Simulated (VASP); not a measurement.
Crystal: VMoS4.

```
V Mo S
1.0
     3.42514    0.00000    0.00000
    -1.71257    2.96626    0.00000
     0.00000    0.00000   12.43038
V Mo S
1 1 4
Cartesian
  0.0000 0.0000 6.2152
  0.0000 0.0000 0.0000
  1.7126 0.9888 4.7274
  1.7126 0.9888 10.9426
  0.0000 1.9775 1.4878
  0.0000 1.9775 7.7030
```

```yaml
Program: VASP 6.6.1
Task: relaxation of cell and atoms
Functional: PBE
Potentials_or_basis: VASP PAW PBE potentials, release 64 (V_sv, Mo_sv, S)
Cutoff: 600 eV
k_mesh: 6 × 6 × 2
Occupations: gaussian, width 0.1 eV
Spin: collinear spin, ferromagnetic start
Starting_moments: "[2.0, 1.0, 0.0, 0.0, 0.0, 0.0] μB"
```

At the start: pressure -8.7 GPa; volume 21.05 Å³/atom.

Task: How do energy, volume and symmetry change on relaxing?

Result: Over 13 steps the energy falls by 102.0 meV/atom and the volume is 18.91 Å³/atom (-10.1 %); space group P-3m1 (No. 164, to 0.1 Å) before and after; moment 0.00 μB per cell.

The path:
```
step  energy change (eV)  largest force (eV/Å)  pressure (GPa)  volume (Å³)
   1              0.0000                1.2679           -8.67       126.29
   2             -0.1053                2.6501           11.46       106.57
   3             -0.3911                1.1647            0.01       115.00
   4             -0.3923                1.2306            0.43       114.56
   5             -0.5779                0.4758            0.93       111.78
   6             -0.6009                0.2115            1.32       110.41
   7             -0.5945                0.3253           -1.91       112.94
   8             -0.6063                0.0720           -0.04       111.42
   9             -0.6070                0.0456            0.03       111.44
  10             -0.6074                0.0691            0.09       111.46
  11             -0.6080                0.0650            0.10       111.66
  12             -0.6097                0.0542            0.08       112.27
  13             -0.6122                0.0283            0.09       113.49
```

Final structure:
```yaml
crystal:
  lattice:
    - [3.18831, 0.00000, 0.00000]
    - [-1.59416, 2.76116, 0.00000]
    - [0.00000, 0.00000, 12.89144]
  atoms:
    - { symbol: V, position: [0.00000, 0.00000, 0.50000] }
    - { symbol: Mo, position: [0.00000, 0.00000, 0.00000] }
    - { symbol: S, position: [0.66667, 0.33333, 0.38629] }
    - { symbol: S, position: [0.66667, 0.33333, 0.87726] }
    - { symbol: S, position: [0.33333, 0.66667, 0.12274] }
    - { symbol: S, position: [0.33333, 0.66667, 0.61371] }
```

Caveat: the moments typed at the start vanished in this run; this functional lacks dispersion, which binds layers or chains, so the pressure and a relaxed spacing across them are unreliable.

Cost: the PBE cell relaxation behind this (6 atoms in its input) needed 54 min (wall time) on one MPI rank of Intel Xeon 8259CL. Launch command: `mpirun -np 1 vasp_std > vasp.out`. The host was shared with other jobs.
